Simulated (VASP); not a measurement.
A run of VASP 6.6.1 is set up as follows.

Contents of INCAR:

```
SYSTEM = ReS
ALGO = Normal ; EDIFF = 1E-6
ENCUT = 560 ; GGA = PE
GGA_COMPAT = .FALSE. ; ISIF = 2
ISMEAR = 0 ; ISPIN = 2
LASPH = .TRUE. ; LCHARG = .FALSE.
LMAXMIX = 4 ; LORBIT = 11
LREAL = .FALSE. ; LWAVE = .FALSE.
MAGMOM = 3.5 0 ; NBANDS = 22
NELM = 200 ; PREC = Accurate
SIGMA = 0.1
```

KPOINTS

```
k-points
0
G
  14 14 14
  0 0 0
```

POSCAR

```
ReS
1.0
    0.0000000000      2.5411641827      2.5411641827
    2.5411641827      0.0000000000      2.5411641827
    2.5411641827      2.5411641827      0.0000000000
Re S
1 1
Direct
    0.0000000000      0.0000000000      0.0000000000
    0.5000000000      0.5000000000      0.5000000000
```

Potentials or basis: VASP PAW PBE potentials, release 64 (Re_sv_GW, S).

Run with:

```console
$ cat potpaw_PBE.64/Re_sv_GW/POTCAR potpaw_PBE.64/S/POTCAR > POTCAR
$ mpirun -np 1 vasp_std > vasp.out
```

Task: Predict the net moment.

Result: 1.90 μB per cell.

Task: Predict the pressure.

Result: -10.3 GPa.

Task: What does it give for the site moments?

Result: Re +1.63; S +0.01 μB.

Caveat: the cell stands under tension.

Time and hardware: the PBE single point behind this (2 atoms in its input) took 74 s on one MPI rank of Intel Xeon 6975P-C (Granite Rapids). The host was shared with other jobs, which can slow a run.
